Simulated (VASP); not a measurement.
# H3CCl in VASP: a series of runs, part 3 of 3

VASP 6.6.1. Earlier steps stand in the parts before.

**5. Relaxation of the atoms, PBE+D3(BJ)**

Contents of INCAR:

```
ALGO = Normal
EDIFF = 1E-6
EDIFFG = -0.3
ENCUT = 520
GGA = PE
IBRION = 2
ISIF = 2
ISMEAR = -1
IVDW = 12
LASPH = True
LCHARG = False
LREAL = Auto
LWAVE = False
NELM = 100
NSW = 35
PREC = Accurate
SIGMA = 0.05
```

Contents of KPOINTS:

```
k-points
0
Gamma
  1 1 1
```

Contents of POSCAR:

```
H3CCl
1.0
    9.8538750000      0.0000000000      0.0000000000
    0.0000000000      9.8538750000      0.0000000000
    0.0000000000      0.0000000000      9.8538750000
C Cl H
8 8 24
Direct
    0.7010577000      0.7869987000      0.7065070000
    0.0244518000      0.4107810000      0.5934363000
    0.4009794000      0.3491935000      0.6239327000
    0.9452325000      0.8603207000      0.8982572000
    0.1205165000      0.5057285000      0.9041400000
    0.5719664000      0.4735446000      0.0076143000
    0.4654247000      0.1279632000      0.0629343000
    0.3065666000      0.6912772000      0.4253187000
    0.6049823000      0.6749774000      0.6028056000
   -0.0179743000      0.2445722000      0.5376881000
    0.3481026000      0.2011470000      0.5355050000
    0.8822255000      0.9925518000      1.0035105000
   -0.0440210000      0.4474219000      0.9495376000
    0.6000148000      0.6511226000      0.0221924000
    0.5578588000      0.1294083000      0.2178118000
    0.4089746000      0.5792011000      0.3279290000
    0.6851355000      0.8905688000      0.6716679000
    0.6673253000      0.7767196000      0.8111516000
    0.8079395000      0.7604331000      0.6984712000
   -0.0461457000      0.4410567000      0.6727673000
    0.1275911000      0.4100875000      0.6328804000
    0.0171812000      0.4802011000      0.5078675000
    0.4992066000      0.3810903000      0.5848424000
    0.3262847000      0.4289664000      0.6080892000
    0.4089431000      0.3257079000      0.7315387000
    1.0229690000      0.8045883000      0.9534386000
    0.8619301000      0.7928266000      0.8718135000
    0.9883288000      0.9047837000      0.8068253000
    0.1433324000      0.5970653000      0.9618554000
    0.1941784000      0.4268564000      0.9275312000
    0.1220455000      0.5279942000      0.7959922000
    0.6122942000      0.4387402000     -0.0891140000
    0.6234854000      0.4222102000      0.0907083000
    0.4634124000      0.4539088000      0.0125653000
    0.4532517000      0.2318474000      0.0275231000
    0.5214787000      0.0689270000     -0.0116761000
    0.3664851000      0.0822546000      0.0807030000
    0.3613402000      0.7192704000      0.5170262000
    0.2849400000      0.7813648000      0.3652309000
    0.2124201000      0.6399545000      0.4517092000
```

Potentials or basis: VASP PAW PBE potentials, release 64 (C, Cl, H).

The run is started by

```sh
cat potpaw_PBE.64/C/POTCAR potpaw_PBE.64/Cl/POTCAR potpaw_PBE.64/H/POTCAR > POTCAR
mpirun -np 1 vasp_gam > vasp.out
```

OUTCAR:

```text
EDIFF = 1E-6
   EDIFFG = -0.3
   ENCUT = 520
   GGA = PE
   IBRION = 2
   ISIF = 2
   ISMEAR = -1
   IVDW = 12
   LASPH = True
   LREAL = Auto
   NELM = 100
   NSW = 35
   PREC = Accurate
 IVDW          = 12

 ion  position               nearest neighbor table
   1  0.701  0.787  0.707-  19 1.09  18 1.09  17 1.09   9 1.78
   2  0.024  0.411  0.593-  22 1.09  20 1.09  21 1.09  10 1.78
   3  0.401  0.349  0.624-  24 1.09  23 1.09  25 1.09  11 1.78
   4  0.945  0.860  0.898-  27 1.09  28 1.09  26 1.09  12 1.78
   5  0.121  0.506  0.904-  30 1.09  29 1.09  31 1.09  13 1.78
   6  0.572  0.474  0.008-  33 1.09  32 1.09  34 1.09  14 1.78
   7  0.465  0.128  0.063-  36 1.09  37 1.09  35 1.09  15 1.78
   8  0.307  0.691  0.425-  39 1.09  38 1.09  40 1.09  16 1.78
   9  0.605  0.675  0.603-   1 1.78
  10  0.982  0.245  0.538-   2 1.78
  11  0.348  0.201  0.536-   3 1.78
  12  0.882  0.993  0.004-   4 1.78
  13  0.956  0.447  0.950-   5 1.78
  14  0.600  0.651  0.022-   6 1.78
[... 24 lines left out ...]
  39  0.285  0.781  0.365-   8 1.09
  40  0.212  0.640  0.452-   8 1.09

  LATTYP: Found a simple cubic cell.
 ALAT       =     9.8538750000

  Lattice vectors:

 A1 = (   9.8538750000,   0.0000000000,   0.0000000000)
 A2 = (   0.0000000000,   9.8538750000,   0.0000000000)
 A3 = (   0.0000000000,   0.0000000000,   9.8538750000)

Analysis of symmetry for initial positions (statically):
=====================================================================
 Subroutine PRICEL returns:
 Original cell was already a primitive cell.

 Routine SETGRP: Setting up the symmetry group for a
 simple cubic supercell.

 Subroutine GETGRP returns: Found  1 space group operations
 (whereof  1 operations were pure point group operations)
 out of a pool of 48 trial point group operations.

The static configuration has the point symmetry C_1 .

Analysis of symmetry for dynamics (positions and initial velocities):
=====================================================================
 Subroutine PRICEL returns:
 Original cell was already a primitive cell.

 Routine SETGRP: Setting up the symmetry group for a
 simple cubic supercell.

 Subroutine GETGRP returns: Found  1 space group operations
 (whereof  1 operations were pure point group operations)
 out of a pool of 48 trial point group operations.

The dynamic configuration has the point symmetry C_1 .

 Subroutine INISYM returns: Found  1 space group operations
 (whereof  1 operations are pure point group operations),
 and found     1 'primitive' translations

----------------------------------------------------------------------------------------

                                     Primitive cell

  volume of cell :     956.8000

  direct lattice vectors                    reciprocal lattice vectors
     9.853875000  0.000000000  0.000000000     0.101482919  0.000000000  0.000000000
     0.000000000  9.853875000  0.000000000     0.000000000  0.101482919  0.000000000
     0.000000000  0.000000000  9.853875000     0.000000000  0.000000000  0.101482919

  length of vectors
     9.853875000  9.853875000  9.853875000     0.101482919  0.101482919  0.101482919

  position of ions in fractional coordinates (direct lattice)
     0.701057700  0.786998700  0.706507000
     0.024451800  0.410781000  0.593436300
     0.400979400  0.349193500  0.623932700
     0.945232500  0.860320700  0.898257200
     0.120516500  0.505728500  0.904140000
     0.571966400  0.473544600  0.007614300
[... 32 lines left out ...]
     0.284940000  0.781364800  0.365230900
     0.212420100  0.639954500  0.451709200

  ion indices of the primitive-cell ions
   primitive index   ion index
                 1           1
                 2           2
                 3           3
                 4           4
                 5           5
                 6           6
[... 32 lines left out ...]
                39          39
                40          40

----------------------------------------------------------------------------------------

 KPOINTS: k-points

Automatic generation of k-mesh.
 Grid dimensions read from file:
 generate k-points for:    1    1    1

 Generating k-lattice:

  Cartesian coordinates                     Fractional coordinates (reciprocal lattice)
     0.101482919  0.000000000  0.000000000     1.000000000  0.000000000  0.000000000
     0.000000000  0.101482919  0.000000000     0.000000000  1.000000000  0.000000000
     0.000000000  0.000000000  0.101482919     0.000000000  0.000000000  1.000000000

  Length of vectors
     0.101482919  0.101482919  0.101482919

  Shift w.r.t. Gamma in fractional coordinates (k-lattice)
     0.000000000  0.000000000  0.000000000

 Subroutine IBZKPT returns following result:
 ===========================================

 Found      1 irreducible k-points:

 Following reciprocal coordinates:
            Coordinates               Weight
  0.000000  0.000000  0.000000      1.000000
   k-points           NKPTS =      1   k-points in BZ     NKDIM =      1   number of bands    NBANDS=     77
   number of dos      NEDOS =    301   number of ions     NIONS =     40
   total plane-waves  NPLWV = 512000
   dimension x,y,z NGX =    80 NGY =   80 NGZ =   80
   dimension x,y,z NGXF=   160 NGYF=  160 NGZF=  160
   ions per type =               8   8  24
   NGX,Y,Z   is equivalent  to a cutoff of  13.50, 13.50, 13.50 a.u.
   NGXF,Y,Z  is equivalent  to a cutoff of  26.99, 26.99, 26.99 a.u.
 SYSTEM =  unknown system
   PREC   = accura    normal or accurate (medium, high low for compatibility)
   ISTART =      0    job   : 0-new  1-cont  2-samecut
   ICHARG =      2    charge: 1-file 2-atom 10-const
   ISPIN  =      1    spin polarized calculation?
   LNONCOLLINEAR =      F non collinear calculations
   LSORBIT =      F    spin-orbit coupling
   LASPH  =      T    aspherical Exc in radial PAW
   ENCUT  =  520.0 eV  38.22 Ry    6.18 a.u.  18.32 18.32 18.32*2*pi/ulx,y,z
   NELM   =    100;   NELMIN=  2; NELMDL= -5     # of ELM steps
   EDIFF  = 0.1E-05   stopping-criterion for ELM
   LREAL  =      T    real-space projection
   EDIFFG = -.3E+00   stopping-criterion for IOM
   NSW    =     35    number of steps for IOM
   IBRION =      2    ionic relax: 0-MD 1-quasi-New 2-CG
   NFREE  =      1    steps in history (QN), initial steepest desc. (CG)
   ISIF   =      2    stress and relaxation
   ISYM   =      2    0-nonsym 1-usesym 2-fastsym
   POTIM  = 0.5000    time-step for ionic-motion
   TEBEG  =    0.0;   TEEND  =   0.0 temperature during run
   PSTRESS=    0.0 pullay stress
   NELECT =     112.0000    total number of electrons
   NUPDOWN=      -1.0000    fix difference up-down
   EMIN   =  10.00;   EMAX   =-10.00  energy-range for DOS
   EFERMI =   0.00;   METHOD = LEGACY
   ISMEAR =    -1;   SIGMA  =   0.05  broadening in eV -4-tet -1-fermi 0-gaus
   EFERMI_NEDOS =   21; number of points for ismear=-14 and -15
   IALGO  =     38    algorithm
   IMIX   =      4    mixing-type and parameters
     AMIX     =   0.40;   BMIX     =  1.00
     AMIX_MAG =   1.60;   BMIX_MAG =  1.00
  volume/ion in A,a.u.               =      23.92       161.42
  Fermi-wavevector in a.u.,A,eV,Ry     =   0.800830  1.513350  8.725811  0.641329
  Thomas-Fermi vector in A             =   1.908201
   LORBIT       =      0    0 simple, 1 ext, 2 COOP (PROOUT), +10 PAW based schemes
   GGA     = PE    functional components
   LHFCALC =     F    Hartree Fock is set to
   AEXX    =    0.0000 exact exchange contribution
   IVDW    =    12    specifies the selected vdW correction
   LEPSILON=     F    determine dielectric tensor
   LRPA    =     F    only Hartree local field effects (RPA)
 conjugate gradient relaxation of ions
 non-spin polarized calculation
  energy-cutoff  :      520.00
  volume of cell :      956.80
 maximum number of plane-waves:     12839
 NGX is ok and might be reduce to    80

--------------------------------------- Ionic step        1  -------------------------------------------

 number of electron     111.9999999 magnetization

 Free energy of the ion-electron system (eV)
  ---------------------------------------------------
  ext. energy  EPLUGINS =         0.00000000
  ---------------------------------------------------
  free energy    TOTEN  =      -179.08418217 eV

  energy without entropy =     -179.08418217  energy(sigma->0) =     -179.08418217

------------------------ aborting loop because EDIFF is reached ----------------------------------------

 Edisp (eV)   -1.39991

 E8    (eV) :    -0.3685
[... 381 lines left out ...]
--------------------------------------- Ionic step        6  -------------------------------------------

 number of electron     111.9999999 magnetization

 Free energy of the ion-electron system (eV)
  ---------------------------------------------------
  ext. energy  EPLUGINS =         0.00000000
  ---------------------------------------------------
  free energy    TOTEN  =      -179.15505649 eV

  energy without entropy =     -179.15505649  energy(sigma->0) =     -179.15505649

 E-fermi :  -2.9187     XC(G=0):  -4.9351

 val. band max:       -4.1521781157   @ k =   0.0000   0.0000   0.0000
 cond. band min:       0.8691720643   @ k =   0.0000   0.0000   0.0000
 fundamental gap:      5.0213501800
 Fermi energy:        -2.9187148425

 k-point     1 :       0.0000    0.0000    0.0000
  band No.  band energies     occupation
      1     -19.1209      2.00000
      2     -18.9484      2.00000
      3     -18.8505      2.00000
      4     -18.7712      2.00000
      5     -18.7608      2.00000
      6     -18.7241      2.00000
[... 60 lines left out ...]
     67       2.6234      0.00000
     68       2.7638      0.00000
 [bands above 68 left out]

------------------------ aborting loop because EDIFF is reached ----------------------------------------

 Edisp (eV)   -1.39735

 E8    (eV) :    -0.3677
[... 63 lines left out ...]
  FREE ENERGIE OF THE ION-ELECTRON SYSTEM (eV)
  ---------------------------------------------------
  free  energy   TOTEN  =      -180.5524047694 eV

  energy  without entropy=     -180.5524047693  energy(sigma->0) =     -180.55240477

 reached required accuracy - stopping structural energy minimisation
```

Wall time 4.6 min (1 thread of Intel Xeon 6975P-C (Granite Rapids), shared host); peak memory 1.1 GiB.

What came out:

```
Free energy                  : -180.5524 eV
Energy gained by relaxing    : 1.7 meV/atom
Ionic steps                  : 6
Pressure after relaxing      : -0.1 GPa
Largest force after relaxing : 0.205 eV/Å
Band gap on the k mesh       : 5.02 eV
Dispersion energy per atom   : -0.035 eV
```

Forces in eV/Å, atoms in the order of the input:
```
C   -0.084 -0.085 -0.160
C   -0.082 -0.156 -0.105
C    0.027 -0.101 -0.061
C   -0.001  0.041  0.146
C   -0.078  0.003  0.082
C    0.049  0.164  0.017
C    0.072 -0.021  0.109
C    0.040 -0.073 -0.095
Cl  -0.003  0.013 -0.009
Cl  -0.111  0.081 -0.017
Cl   0.068  0.093  0.101
Cl   0.064 -0.022 -0.029
Cl   0.123  0.076 -0.004
Cl  -0.005 -0.138  0.031
Cl  -0.051  0.013 -0.135
Cl  -0.143  0.042  0.072
H   -0.053 -0.060 -0.048
H    0.005  0.028 -0.088
H   -0.012  0.035 -0.066
H   -0.009  0.020 -0.063
H   -0.049 -0.054 -0.074
H   -0.046 -0.037 -0.009
H    0.021 -0.037  0.048
H    0.058  0.000  0.006
H    0.041  0.033 -0.033
H    0.114  0.151  0.049
H    0.087 -0.027  0.098
H    0.010 -0.025  0.098
H    0.034 -0.073  0.058
H   -0.023  0.046  0.031
H    0.041  0.052  0.098
H   -0.036  0.045  0.094
H   -0.033 -0.001 -0.071
H    0.059  0.008 -0.012
H   -0.014 -0.057 -0.025
H   -0.046  0.005  0.029
H    0.061 -0.014 -0.018
H   -0.081 -0.006 -0.063
H   -0.025 -0.054  0.031
H    0.014  0.090 -0.011
```

Step by step:
| step | energy change (eV) | largest force (eV/Å) | pressure (GPa) |
| --- | --- | --- | --- |
| 1 | 0.0000 | 0.3159 | 0.40 |
| 2 | -0.0254 | 0.4238 | -0.08 |
| 3 | -0.0283 | 0.3280 | 0.03 |
| 4 | -0.0503 | 0.3510 | -0.14 |
| 5 | -0.0503 | 0.3703 | -0.14 |
| 6 | -0.0683 | 0.2051 | -0.11 |

Final structure:
```cif
data_structure
_symmetry_space_group_name_H-M 'P 1'
_symmetry_Int_Tables_number 1
_cell_length_a 9.8539
_cell_length_b 9.8539
_cell_length_c 9.8539
_cell_angle_alpha 90.000
_cell_angle_beta 90.000
_cell_angle_gamma 90.000
_cell_volume 956.80
loop_
_atom_site_label
_atom_site_type_symbol
_atom_site_fract_x
_atom_site_fract_y
_atom_site_fract_z
_atom_site_occupancy
C1 C 0.70003 0.78810 0.70527 1
C2 C 0.02323 0.41101 0.59221 1
C3 C 0.40223 0.34923 0.62463 1
C4 C 0.94751 0.86114 0.89941 1
C5 C 0.12154 0.50643 0.90545 1
C6 C 0.57229 0.47267 0.00732 1
C7 C 0.46512 0.12716 0.06219 1
C8 C 0.30504 0.69201 0.42564 1
Cl1 Cl 0.60548 0.67293 0.60226 1
Cl2 Cl 0.97967 0.24403 0.53739 1
Cl3 Cl 0.34845 0.20037 0.53597 1
Cl4 Cl 0.88138 0.99355 0.00415 1
Cl5 Cl 0.95543 0.44770 0.94992 1
Cl6 Cl 0.59980 0.65192 0.02374 1
Cl7 Cl 0.55860 0.12998 0.21789 1
Cl8 Cl 0.40804 0.57808 0.32805 1
H1 H 0.68481 0.89237 0.66979 1
H2 H 0.66613 0.77565 0.81036 1
H3 H 0.80637 0.75916 0.69462 1
H4 H 0.95257 0.44033 0.67280 1
H5 H 0.12707 0.40787 0.63123 1
H6 H 0.01680 0.48053 0.50572 1
H7 H 0.50033 0.38168 0.58411 1
H8 H 0.32752 0.42955 0.60726 1
H9 H 0.40912 0.32507 0.73298 1
H10 H 0.02485 0.80457 0.95540 1
H11 H 0.86405 0.79247 0.87649 1
H12 H 0.98897 0.90594 0.80629 1
H13 H 0.14397 0.59816 0.96390 1
H14 H 0.19460 0.42573 0.92817 1
H15 H 0.12231 0.52918 0.79685 1
H16 H 0.61318 0.43897 0.90933 1
H17 H 0.62393 0.42200 0.09184 1
H18 H 0.46251 0.45525 0.01309 1
H19 H 0.45299 0.23200 0.02752 1
H20 H 0.52271 0.06804 0.98765 1
H21 H 0.36541 0.08181 0.08134 1
H22 H 0.36227 0.71957 0.51696 1
H23 H 0.28475 0.78241 0.36415 1
H24 H 0.21063 0.63901 0.45121 1
```

Caveat: the k points lie up to 0.64 Å⁻¹ apart; the relaxation stopped at a loose force limit of 0.3 eV/Å, so its end isn't a converged minimum.

**6. The runs side by side**

```tsv
task	cell	gap on the mesh (eV)	pressure (GPa)	largest force (eV/Å)
single point	as given, atomic positions A	3.52	-0.3	5.18
single point	as given, atomic positions B	4.21	0.1	4.81
single point	as given, atomic positions C	4.11	0.1	6.58
relaxation of the atoms	atoms relaxed, atomic positions D	5.02	-0.1	0.21
```

Alike in all rows: level PBE+D3(BJ); potentials or basis VASP PAW PBE potentials, release 64 (C, Cl, H); no spin polarisation; k mesh 1 × 1 × 1; cutoff (eV) 520; smearing fermi-dirac 0.05 eV.

Caveats: all runs use coarse meshes; the atoms stand as in a frame of molecular dynamics (at least some runs); the relaxation stopped at a loose force limit of 0.3 eV/Å, so its end isn't a converged minimum (at least some runs).

Total energies depend on the potentials used, so only differences within one code and one set of settings carry meaning.
